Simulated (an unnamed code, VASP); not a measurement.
## K3F2: VASP beside the unnamed code

```xyz
10
Lattice="8.1885 0.0000 0.0000 0.0000 8.1885 0.0000 0.0000 0.0000 4.6969" Properties=species:S:1:pos:R:3 pbc="T T T"
K     0.0000    0.0000    0.0000
K     4.0943    4.0943    0.0000
K     1.3934    5.4876    2.3484
K     2.7009    1.3934    2.3484
K     6.7952    2.7009    2.3484
K     5.4876    6.7952    2.3484
F     2.0717    6.1659    0.0000
F     2.0226    2.0717    0.0000
F     6.1169    2.0226    0.0000
F     6.1659    6.1169    0.0000
```

Alike in both runs: functional PBE; k mesh 6 × 6 × 8; occupations gaussian, width 0.1 eV; no spin polarisation.

The unnamed code relaxed the structure, and its values are those at the end. VASP's run is a single point on that final structure, the one shown.

```csv
,VASP,unnamed code
version,VASP 6.6.1,unnamed code
potentials or method,"VASP PAW PBE potentials, release 64 (K_sv, F)","scalar-relativistic, plane waves, PAW"
plane-wave cutoff (eV),520,420
valence electrons in the cell,82,82
```

|  | VASP | unnamed code | unnamed code less VASP |
| --- | --- | --- | --- |
| gap on the k mesh at the Fermi level (eV) | none | none | - |
| pressure (GPa) | 0.0 | 0.0 | +0.02 |
| rms of the force components (eV/Å) | 0.004 | 0.004 | +0.0004 |

A gap of «none» marks a metal or a gap that the smearing closes. The functional is the same, so the differences come from potentials, cutoffs and numerics.

Run times:

- unnamed code: 94 s of wall time on 1 thread of an Intel Xeon Platinum 8488C (Sapphire Rapids), started by `dft run input.yaml --threads 1 --pin off --max-ram 2560MiB --backend cpu --events-out ev --progress --plain --runs-dir out`.

Each time is that of a single run on a shared host, so it is rough. The unnamed code's time covers its whole relaxation, of 2 steps. The unnamed code was a development build. These times show the scale of the cost.
